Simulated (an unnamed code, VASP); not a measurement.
## CsSnI3: VASP beside the unnamed code

POSCAR

```
CsSnI3
1.0
    6.2414907695      0.0000000000      0.0000000000
    0.0000000000      6.2414907695      0.0000000000
    0.0000000000      0.0000000000      6.2414907695
Cs Sn I
1 1 3
Direct
    0.0000000000      0.0000000000      0.0000000000
    0.5000000000      0.5000000000      0.5000000000
    0.5000000000      0.5000000000      0.0000000000
    0.5000000000      0.0000000000      0.5000000000
    0.0000000000      0.5000000000      0.5000000000
```

INCAR.step1

```
SYSTEM = CsSnI3
PREC = Accurate
ENCUT = 520
EDIFF = 1E-5
ISMEAR = 0
SIGMA = 0.01
LREAL = .FALSE.
LASPH = .TRUE.
NELM = 60
ALGO = Normal
ISIF = 2
LWAVE = .TRUE.
NBANDS = 30
GGA = PE
```

INCAR.step2

```
SYSTEM = CsSnI3
PREC = Accurate
ENCUT = 520
EDIFF = 1E-6
ISMEAR = 0
SIGMA = 0.01
LREAL = .FALSE.
LASPH = .TRUE.
NELM = 60
ALGO = Normal
ISIF = 2
LWAVE = .FALSE.
LCHARG = .TRUE.
GGA = PE
LHFCALC = .TRUE.
AEXX = 0.25
PRECFOCK = Fast
LELF = .TRUE.
LVHAR = .TRUE.
NBANDS = 30
ISTART = 1
```

File KPOINTS:

```
regular mesh
0
G
  2 2 2
  0 0 0
```

Input for the unnamed code:

```yaml
crystal:
  lattice:
    - [6.2414907695, 0.0, 0.0]
    - [0.0, 6.2414907695, 0.0]
    - [0.0, 0.0, 6.2414907695]
  atoms:
    - { symbol: Cs, position: [0.0, 0.0, 0.0] }
    - { symbol: Sn, position: [0.5, 0.5, 0.5] }
    - { symbol: I, position: [0.5, 0.5, 0.0] }
    - { symbol: I, position: [0.5, 0.0, 0.5] }
    - { symbol: I, position: [0.0, 0.5, 0.5] }
kpoints:
  mp_grid: { grid: [2, 2, 2] }
  band_path:
    path: [[0.0, 0.0, 0.0], [0.0, 0.5, 0.0], [0.5, 0.5, 0.0], [0.5, 0.5, 0.5]]
    npoints: 1
hamiltonian:
  xc: pbe0
scf:
  occupations: { method: fixed }
  n_extra_bands: 5
output:
  forces: true
  stress: true
  eigenvalues: true
```

Alike in both runs: task single point; functional PBE0; k mesh 2 × 2 × 2; no spin polarisation.

|  | VASP | unnamed code |
| --- | --- | --- |
| version | VASP 6.6.1 | unnamed code |
| potentials or method | VASP PAW PBE potentials, release 64 (Cs_sv, Sn_d, I) | plane waves, PAW |
| plane-wave cutoff (eV) | 520 | 420 |
| occupations | gaussian, width 0.01 eV | fixed |
| valence electrons in the cell | 44 | 74 |

```tsv
	VASP	unnamed code	unnamed code less VASP
gap on the k mesh at the Fermi level (eV)	1.59	1.53	-0.066
pressure (GPa)	1.2	1.4	+0.14
```

VASP's potentials hold 44 valence electrons a cell and the unnamed code's 74, so a difference there can come from the potentials and not from the codes. The unnamed code's warnings: stress exchange threshold loose, stress scf threshold loose.

The k mesh is coarse, so the values compare programs but aren't converged. Neither program's run includes spin-orbit coupling.

Run times:

|  | VASP | unnamed code |
| --- | --- | --- |
| wall time | not given | 39 s |
| run on | 1 core | 4 threads |
| processor | Intel Xeon 6975P-C (Granite Rapids) | Intel Xeon Platinum 8375C (Ice Lake) |
| launch command | `mpirun -np 1 vasp_std > vasp.out` | `dft run input.yaml --threads 4 --pin off --max-ram 7372MiB --backend cpu --events-out ev --progress --plain --runs-dir out` |

Each run was timed once on a host shared with other jobs, which can slow it. A time includes anything else that the run computed. The unnamed code was a development build.
